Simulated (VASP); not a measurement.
Wanted: the native input for a VASP 6.6.1 run.

- Task: single point
- Functional: PBE
- Dispersion: D3(BJ)
- Potentials or basis: VASP PAW PBE potentials, release 64 (C)
- Cutoff: 520 eV
- k mesh: 15 × 15 × 15
- Occupations: gaussian, width 0.05 eV
- Spin: no spin polarisation
- Dipole correction: no
- Further INCAR settings: ALGO = Normal; EDIFF = 1e-06; NBANDS = 11

The structure of C lies in POSCAR:

```
C
1.0
    1.2324809262      0.7115731945      3.3609366220
   -1.2324809262      0.7115731945      3.3609366220
    0.0000000000     -1.4231463891      3.3609366220
C
2
Direct
    0.1606869832      0.1606869832      0.1501469571
    0.8393130168      0.8393130168      0.8498530429
```

This cell differs from its parent crystal: atoms displaced along several vibrational modes.

These files were run (other wordings do the same):

INCAR

```
PREC = Accurate ; ENCUT = 520
EDIFF = 1E-6 ; ISMEAR = 0
SIGMA = 0.05 ; LREAL = False
LASPH = True ; NELM = 60
ALGO = Normal ; ISIF = 2
LWAVE = False ; LCHARG = False
GGA = PE ; IVDW = 12
NBANDS = 11
```

KPOINTS

```
regular mesh
0
Gamma
  15 15 15
```

Potentials or basis: VASP PAW PBE potentials, release 64 (C).

The run is started by

```sh
$ cat potpaw_PBE.64/C/POTCAR > POTCAR
$ mpirun -np 1 vasp_std > vasp.out
```

It gave:

| Item | Value |
| --- | --- |
| Pressure | -1.3 GPa |
| Largest force | 3.442 eV/Å |
| Dispersion energy per atom | -0.156 eV |

Caveat: the cell differs from its parent crystal (atoms displaced along several vibrational modes); the stress differs along the axes, from -6 to 4 GPa; forces of over 1 eV/Å act on the atoms, so gaps and moduli don't describe the material at rest.

Run time: 2.1 min on 1 thread of Intel(R) Xeon(R) Platinum 8488C (Sapphire Rapids), with other jobs on the host, peak memory 0.27 GiB.
